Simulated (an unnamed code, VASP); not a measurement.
# FeGe: VASP beside the unnamed code

File INCAR:

```
PREC = Accurate
ENCUT = 600
EDIFF = 1E-6
ISMEAR = -1
SIGMA = 0.05
LREAL = F
LASPH = T
NELM = 200
ALGO = Normal
ISIF = 2
LWAVE = F
LCHARG = F
ISPIN = 2
MAGMOM = 0 0 0 0 3 3 3 3
LORBIT = 11
LMAXMIX = 4
GGA = CA
NBANDS = 58
GGA_COMPAT = F
```

KPOINTS

```
regular mesh
0
Gamma
  6 6 6
```

Contents of POSCAR:

```
FeGe
1.0
    4.6890000000      0.0000000000      0.0000000000
    0.0000000000      4.6890000000      0.0000000000
    0.0000000000      0.0000000000      4.6890000000
Ge Fe
4 4
Direct
    0.1580000000      0.3420000000      0.6580000000
    0.3420000000      0.6580000000      0.1580000000
    0.6580000000      0.1580000000      0.3420000000
    0.8420000000      0.8420000000      0.8420000000
    0.8650000000      0.6350000000      0.3650000000
    0.6350000000      0.3650000000      0.8650000000
    0.3650000000      0.8650000000      0.6350000000
    0.1350000000      0.1350000000      0.1350000000
```

The input input.yaml:

```yaml
crystal:
  lattice:
    - [4.689, 0.0, 0.0]
    - [0.0, 4.689, 0.0]
    - [0.0, 0.0, 4.689]
  atoms:
    - { symbol: Ge, position: [0.158, 0.342, 0.658] }
    - { symbol: Ge, position: [0.342, 0.658, 0.158] }
    - { symbol: Ge, position: [0.658, 0.158, 0.342] }
    - { symbol: Ge, position: [0.842, 0.842, 0.842] }
    - { symbol: Fe, position: [0.865, 0.635, 0.365], spin: 3.0 }
    - { symbol: Fe, position: [0.635, 0.365, 0.865], spin: 3.0 }
    - { symbol: Fe, position: [0.365, 0.865, 0.635], spin: 3.0 }
    - { symbol: Fe, position: [0.135, 0.135, 0.135], spin: 3.0 }
hamiltonian:
  xc: lda
  pseudopotentials: { kind: paw }
magnetization:
  spin_polarized: true
kpoints:
  mp_grid: { grid: [6, 6, 6] }
  band_path:
    path:
      - [[0.0, 0.0, 0.0], [0.0, 0.5, 0.0], [0.5, 0.5, 0.0], [0.0, 0.0, 0.0], [0.5, 0.5, 0.5], [0.0, 0.5, 0.0]]
      - [[0.5, 0.5, 0.0], [0.5, 0.5, 0.5]]
    npoints: 10
scf:
  occupations: { method: fermi_dirac, width: 0.05 }
  n_extra_bands: 20
output:
  forces: true
  stress: true
  eigenvalues: true
  fatbands: true
```

Alike in both runs: functional LDA; k mesh 6 × 6 × 6; occupations fermi-dirac, width 0.05 eV; collinear spin.

|  | VASP | unnamed code |
| --- | --- | --- |
| version | VASP 6.6.1 | unnamed code |
| potentials or method | VASP PAW LDA potentials, release 64 (Ge_d, Fe) | unnamed-code PAW |
| plane-wave cutoff (eV) | 600 | 420 |
| valence electrons in the cell | 88 | 120 |
| task | single point | band structure |

The unnamed code gave:

| Item | Value |
| --- | --- |
| gap on the k mesh at the Fermi level (eV) | none |
| pressure (GPa) | -15.2 |
| rms of the force components (eV/Å) | 0.115 |
| net moment per atom (μB) | 0.51 |
| size of the moment on the site where the two differ most (μB) | 1.10 |

Task: Which values does VASP return?

Result: gap on the k mesh at the Fermi level (eV): none; pressure (GPa): -14.9; rms of the force components (eV/Å): 0.107; net moment per atom (μB): 0.50; size of the moment on the site where the two differ most (μB): 1.07.

LDA's correlation is that of Perdew and Zunger in VASP and of Perdew and Wang (1992) in the unnamed code. Site moments also hang on the region over which each program counts them. Atom by atom the forces differ by 0.011 eV/Å (rms over components). A gap of «none» marks a metal or a gap that the smearing closes. VASP's potentials hold 88 valence electrons a cell and the unnamed code's 120, so a difference there can come from the potentials and not from the codes.

Cost of the runs:

- unnamed code: 123 s of wall time on 4 threads of an Intel Xeon at 2.5 GHz (Skylake/Cascade Lake), started by `dft run input.yaml --threads 4 --pin off --max-ram 11264MiB --backend cpu --events-out ev --progress --plain --runs-dir out`.

Each run was timed once on a shared host, so it is rough. A run may also have computed things that aren't shown. The unnamed code was a development build. These times show the scale of the cost.
